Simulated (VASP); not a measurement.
# InSe in VASP: single point with PBEsol+D3(BJ)

Aim: the single point of InSe with PBEsol+D3(BJ).

All numbers are computed with VASP 6.6.1; they aren't measurements. Logs are shortened: lines on timing, memory, paths and dates and some standing lists are left out, and cuts for length are marked.

### 1 The cell of the first run

The cell holds a slab with vacuum, 4 atoms: a = 3.938 Å, b = 3.938 Å, c = 26.340 Å, α = 90.00°, β = 90.00°, γ = 120.00°.

### 2 Single point, PBEsol+D3(BJ)

Contents of INCAR:

```
SYSTEM = InSe
PREC = Accurate ; ENCUT = 400
EDIFF = 1E-6 ; ISMEAR = 0
SIGMA = 0.04 ; LREAL = .False.
LASPH = .True. ; NELM = 120
ALGO = Normal ; ISIF = 2
LWAVE = .False. ; LCHARG = .False.
LDIPOL = .True. ; IDIPOL = 3
DIPOL = 0.5 0.5 0.620 ; GGA = PS
IVDW = 12 ; NBANDS = 27
GGA_COMPAT = .False. ; NELMDL = -8
```

Contents of KPOINTS:

```
regular mesh
0
Gamma
  12 12 1
  0 0 0
```

Contents of POSCAR:

```
InSe
1.0
    3.9382096233      0.0000000000      0.0000000000
   -1.9691048117      3.4105895792      0.0000000000
    0.0000000000      0.0000000000     26.3400000000
Se In
2 2
Direct
    0.6666666667      0.3333333333      0.5175141428
    0.6666666667      0.3333333333      0.7216714198
    0.0000000000      0.0000000000      0.5674527162
    0.0000000000      0.0000000000      0.6720633077
```

Potentials or basis: VASP PAW PBE potentials, release 64 (Se, In_d).

Launch:

```bash
> cat potpaw_PBE.64/Se/POTCAR potpaw_PBE.64/In_d/POTCAR > POTCAR
> mpirun -np 1 vasp_std > vasp.out
```

OUTCAR:

```text
SYSTEM = InSe
   PREC = Accurate
   ENCUT = 400
   EDIFF = 1E-6
   ISMEAR = 0
   LREAL = .False.
   LASPH = .True.
   NELM = 120
   ISIF = 2
   GGA = PS
   IVDW = 12
   NELMDL = -8
 IVDW          = 12

 ion  position               nearest neighbor table
   1  0.667  0.333  0.518-   3 2.63   3 2.63   3 2.63
   2  0.667  0.333  0.722-   4 2.62   4 2.62   4 2.62
   3  0.000  0.000  0.567-   1 2.63   1 2.63   1 2.63   4 2.76
   4  0.000  0.000  0.672-   2 2.62   2 2.62   2 2.62   3 2.76

  LATTYP: Found a hexagonal cell.
 ALAT       =     3.9382096233
 C/A-ratio  =     6.6883184288

  Lattice vectors:

 A1 = (   3.9382096233,   0.0000000000,   0.0000000000)
 A2 = (  -1.9691048117,   3.4105895792,   0.0000000000)
 A3 = (   0.0000000000,   0.0000000000,  26.3400000000)

Analysis of symmetry for initial positions (statically):
=====================================================================
 Subroutine PRICEL returns:
 Original cell was already a primitive cell.

 Routine SETGRP: Setting up the symmetry group for a
 hexagonal supercell.

 Subroutine GETGRP returns: Found  6 space group operations
 (whereof  6 operations were pure point group operations)
 out of a pool of 24 trial point group operations.

The static configuration has the point symmetry C_3v.

Analysis of symmetry for dynamics (positions and initial velocities):
=====================================================================
 Subroutine PRICEL returns:
 Original cell was already a primitive cell.

 Routine SETGRP: Setting up the symmetry group for a
 hexagonal supercell.

 Subroutine GETGRP returns: Found  6 space group operations
 (whereof  6 operations were pure point group operations)
 out of a pool of 24 trial point group operations.

The dynamic configuration has the point symmetry C_3v.

 Subroutine INISYM returns: Found  6 space group operations
 (whereof  6 operations are pure point group operations),
 and found     1 'primitive' translations

----------------------------------------------------------------------------------------

                                     Primitive cell

  volume of cell :     353.7888

  direct lattice vectors                    reciprocal lattice vectors
     3.938209623  0.000000000  0.000000000     0.253922492  0.146602219  0.000000000
    -1.969104812  3.410589579  0.000000000     0.000000000  0.293204438  0.000000000
     0.000000000  0.000000000 26.340000000     0.000000000  0.000000000  0.037965072

  length of vectors
     3.938209623  3.938209623 26.340000000     0.293204438  0.293204438  0.037965072

  position of ions in fractional coordinates (direct lattice)
     0.666666667  0.333333333  0.517514143
     0.666666667  0.333333333  0.721671420
     0.000000000  0.000000000  0.567452716
     0.000000000  0.000000000  0.672063308

  ion indices of the primitive-cell ions
   primitive index   ion index
                 1           1
                 2           2
                 3           3
                 4           4

----------------------------------------------------------------------------------------

 KPOINTS: regular mesh

Automatic generation of k-mesh.
 Grid dimensions read from file:
 generate k-points for:   12   12    1

 Generating k-lattice:

  Cartesian coordinates                     Fractional coordinates (reciprocal lattice)
     0.021160208  0.012216852  0.000000000     0.083333333  0.000000000  0.000000000
     0.000000000  0.024433703  0.000000000     0.000000000  0.083333333  0.000000000
     0.000000000  0.000000000  0.037965072     0.000000000  0.000000000  1.000000000

  Length of vectors
     0.024433703  0.024433703  0.037965072

  Shift w.r.t. Gamma in fractional coordinates (k-lattice)
     0.000000000  0.000000000  0.000000000

 Subroutine IBZKPT returns following result:
 ===========================================

 Found     19 irreducible k-points:

 Following reciprocal coordinates:
            Coordinates               Weight
  0.000000  0.000000  0.000000      1.000000
  0.083333 -0.000000  0.000000      6.000000
  0.166667 -0.000000  0.000000      6.000000
  0.250000 -0.000000  0.000000      6.000000
  0.333333 -0.000000  0.000000      6.000000
  0.416667  0.000000  0.000000      6.000000
[... 11 lines left out ...]
  0.333333  0.250000  0.000000     12.000000
  0.333333  0.333333  0.000000      2.000000
   k-points           NKPTS =     19   k-points in BZ     NKDIM =     19   number of bands    NBANDS=     27
   number of dos      NEDOS =    301   number of ions     NIONS =      4
   total plane-waves  NPLWV = 141120
   dimension x,y,z NGX =    28 NGY =   28 NGZ =  180
   dimension x,y,z NGXF=    56 NGYF=   56 NGZF=  360
   ions per type =               2   2
   NGX,Y,Z   is equivalent  to a cutoff of  11.82, 11.82, 11.36 a.u.
   NGXF,Y,Z  is equivalent  to a cutoff of  23.64, 23.64, 22.72 a.u.
 SYSTEM =  InSe
   PREC   = accura    normal or accurate (medium, high low for compatibility)
   ISTART =      0    job   : 0-new  1-cont  2-samecut
   ICHARG =      2    charge: 1-file 2-atom 10-const
   ISPIN  =      1    spin polarized calculation?
   LNONCOLLINEAR =      F non collinear calculations
   LSORBIT =      F    spin-orbit coupling
   LASPH  =      T    aspherical Exc in radial PAW
   ENCUT  =  400.0 eV  29.40 Ry    5.42 a.u.   6.42  6.42 42.95*2*pi/ulx,y,z
   NELM   =    120;   NELMIN=  2; NELMDL= -8     # of ELM steps
   EDIFF  = 0.1E-05   stopping-criterion for ELM
   LREAL  =      F    real-space projection
   EDIFFG = 0.1E-04   stopping-criterion for IOM
   NSW    =      0    number of steps for IOM
   IBRION =     -1    ionic relax: 0-MD 1-quasi-New 2-CG
   NFREE  =      0    steps in history (QN), initial steepest desc. (CG)
   ISIF   =      2    stress and relaxation
   ISYM   =      2    0-nonsym 1-usesym 2-fastsym
   POTIM  = 0.5000    time-step for ionic-motion
   TEBEG  =    0.0;   TEEND  =   0.0 temperature during run
   PSTRESS=    0.0 pullay stress
   NELECT =      38.0000    total number of electrons
   NUPDOWN=      -1.0000    fix difference up-down
   EMIN   =  10.00;   EMAX   =-10.00  energy-range for DOS
   EFERMI =   0.00;   METHOD = LEGACY
   ISMEAR =     0;   SIGMA  =   0.04  broadening in eV -4-tet -1-fermi 0-gaus
   EFERMI_NEDOS =   21; number of points for ismear=-14 and -15
   IALGO  =     38    algorithm
   IMIX   =      4    mixing-type and parameters
     AMIX     =   0.40;   BMIX     =  1.00
     AMIX_MAG =   1.60;   BMIX_MAG =  1.00
  volume/ion in A,a.u.               =      88.45       596.87
  Fermi-wavevector in a.u.,A,eV,Ry     =   0.778194  1.470574  8.239501  0.605586
  Thomas-Fermi vector in A             =   1.881039
   LORBIT       =      0    0 simple, 1 ext, 2 COOP (PROOUT), +10 PAW based schemes
   GGA     = PS    functional components
   LHFCALC =     F    Hartree Fock is set to
   AEXX    =    0.0000 exact exchange contribution
   IVDW    =    12    specifies the selected vdW correction
   LEPSILON=     F    determine dielectric tensor
   LRPA    =     F    only Hartree local field effects (RPA)
 non-spin polarized calculation
 Gauss-broadening in eV      SIGMA  =   0.04
  energy-cutoff  :      400.00
  volume of cell :      353.79
 maximum number of plane-waves:      6473
 NGX is ok and might be reduce to    28
   NGX = 13   NGY = 13   NGZ = 85

 number of electron      37.9999975 magnetization

 dipolmoment           0.000000      0.000000     -0.001449 electrons x Angstroem

 Free energy of the ion-electron system (eV)
  ---------------------------------------------------
  ext. energy  EPLUGINS =         0.00000000
  ---------------------------------------------------
  free energy    TOTEN  =       -15.54279279 eV

  energy without entropy =      -15.54279279  energy(sigma->0) =      -15.54279279

 E-fermi :  -2.8370     XC(G=0):  -3.3225

 val. band max:       -3.0565784716   @ k =   0.1667  -0.0000   0.0000
 cond. band min:      -1.1614613045   @ k =   0.0000   0.0000   0.0000
 fundamental gap:      1.8951171671
 Fermi energy:        -2.8369894909

 k-point     1 :       0.0000    0.0000    0.0000
  band No.  band energies     occupation
      1     -16.9545      2.00000
      2     -16.7487      2.00000
      3     -16.7487      2.00000
      4     -16.6565      2.00000
      5     -16.6565      2.00000
      6     -16.6417      2.00000
[... 19 lines left out ...]
     26       3.2346      0.00000
     27       3.3471      0.00000

 k-point     2 :       0.0833   -0.0000    0.0000
  band No.  band energies     occupation
      1     -16.9543      2.00000
      2     -16.7822      2.00000
      3     -16.7474      2.00000
      4     -16.6929      2.00000
      5     -16.6512      2.00000
      6     -16.6466      2.00000
[... 19 lines left out ...]
     26       3.2311      0.00000
     27       3.3237      0.00000

 k-point     3 :       0.1667   -0.0000    0.0000
  band No.  band energies     occupation
      1     -16.9604      2.00000
      2     -16.8501      2.00000
      3     -16.7774      2.00000
      4     -16.7450      2.00000
      5     -16.6535      2.00000
      6     -16.6367      2.00000
[... 19 lines left out ...]
     26       3.1289      0.00000
     27       3.5600      0.00000

 k-point     4 :       0.2500   -0.0000    0.0000
  band No.  band energies     occupation
      1     -16.9982      2.00000
      2     -16.8899      2.00000
      3     -16.8651      2.00000
      4     -16.7441      2.00000
      5     -16.6624      2.00000
      6     -16.6159      2.00000
[... 19 lines left out ...]
     26       3.3865      0.00000
     27       3.9603      0.00000

 k-point     5 :       0.3333   -0.0000    0.0000
  band No.  band energies     occupation
      1     -17.0559      2.00000
      2     -16.9359      2.00000
      3     -16.8937      2.00000
      4     -16.7451      2.00000
      5     -16.6710      2.00000
      6     -16.5942      2.00000
[... 19 lines left out ...]
     26       3.8212      0.00000
     27       4.5241      0.00000

 k-point     6 :       0.4167    0.0000    0.0000
  band No.  band energies     occupation
      1     -17.0977      2.00000
      2     -16.9803      2.00000
      3     -16.8910      2.00000
      4     -16.7466      2.00000
      5     -16.6772      2.00000
      6     -16.5781      2.00000
[... 294 lines left out ...]
      1     -17.1098      2.00000
      2     -16.9981      2.00000
      3     -16.8883      2.00000
      4     -16.7630      2.00000
      5     -16.6636      2.00000
      6     -16.5857      2.00000
[... 19 lines left out ...]
     26       4.6392      0.00000
     27       5.2082      0.00000

 k-point    17 :       0.2500    0.2500    0.0000
  band No.  band energies     occupation
      1     -17.0935      2.00000
      2     -16.9829      2.00000
      3     -16.8901      2.00000
      4     -16.7657      2.00000
      5     -16.6558      2.00000
      6     -16.5964      2.00000
[... 19 lines left out ...]
     26       4.6566      0.00000
     27       4.7589      0.00000

 k-point    18 :       0.3333    0.2500    0.0000
  band No.  band energies     occupation
      1     -17.1079      2.00000
      2     -16.9995      2.00000
      3     -16.8876      2.00000
      4     -16.7717      2.00000
      5     -16.6511      2.00000
      6     -16.5965      2.00000
[... 19 lines left out ...]
     26       4.9496      0.00000
     27       4.9701      0.00000

 k-point    19 :       0.3333    0.3333    0.0000
  band No.  band energies     occupation
      1     -17.1107      2.00000
      2     -17.0039      2.00000
      3     -16.8867      2.00000
      4     -16.7760      2.00000
      5     -16.6437      2.00000
      6     -16.6024      2.00000
[... 19 lines left out ...]
     26       4.9278      0.00000
     27       5.1831      0.00000

------------------------ aborting loop because EDIFF is reached ----------------------------------------

 vacuum level on the upper side and lower side of the slab       (xc-potential included)        -0.149        -0.130

 Edisp (eV)   -0.83818

 E8    (eV) :    -0.5892

  FORCE on cell =-STRESS in cart. coord.  units (eV):
  Direction    XX          YY          ZZ          XY          YZ          ZX
  --------------------------------------------------------------------------------------
  -------------------------------------------------------------------------------------
  Total       0.15071     0.15071    -0.11466    -0.00000     0.00000     0.00000
  in kB       0.68251     0.68251    -0.51927    -0.00000     0.00000     0.00000
  external pressure =        0.28 kB  Pullay stress =        0.00 kB

 VOLUME and BASIS-vectors are now :
 -----------------------------------------------------------------------------
  energy-cutoff  :      400.00
  volume of cell :      353.79
      direct lattice vectors                 reciprocal lattice vectors
     3.938209623  0.000000000  0.000000000     0.253922492  0.146602219  0.000000000
    -1.969104812  3.410589579  0.000000000     0.000000000  0.293204438  0.000000000
     0.000000000  0.000000000 26.340000000     0.000000000  0.000000000  0.037965072

 POSITION                                       TOTAL-FORCE (eV/Angst)
 -----------------------------------------------------------------------------------
      1.96910      1.13686     13.63132         0.000000     -0.000000      0.038338
      1.96910      1.13686     19.00883        -0.000000      0.000000      0.024827
      0.00000      0.00000     14.94670         0.000000     -0.000000     -0.021787
      0.00000      0.00000     17.70215         0.000000     -0.000000     -0.041378
 -----------------------------------------------------------------------------------
    total drift:                               -0.000000      0.000000      0.001194

  FREE ENERGIE OF THE ION-ELECTRON SYSTEM (eV)
  ---------------------------------------------------
  free  energy   TOTEN  =       -16.3809762529 eV

  energy  without entropy=      -16.3809762529  energy(sigma->0) =      -16.38097625

 vacuum level on the upper side and lower side of the slab         2.881         2.900
```

It took 6.6 min on 1 thread of Intel Xeon 8481C, shared host; peak memory 0.41 GiB.

What came out:

```
Free energy                : -16.3810 eV
Largest force              : 0.041 eV/Å
Band gap on the k mesh     : 1.90 eV (least direct gap 1.98 eV)
Dispersion energy per atom : -0.210 eV
```

Forces in eV/Å, atoms in the order of the input:
```
Se   0.000  0.000  0.038
Se   0.000  0.000  0.025
In   0.000  0.000 -0.022
In   0.000  0.000 -0.041
```

Caveat: the PAW data sets were made with another functional, which shifts forces and pressure a little; spin-orbit coupling is left out, which moves the levels of the heavy elements.
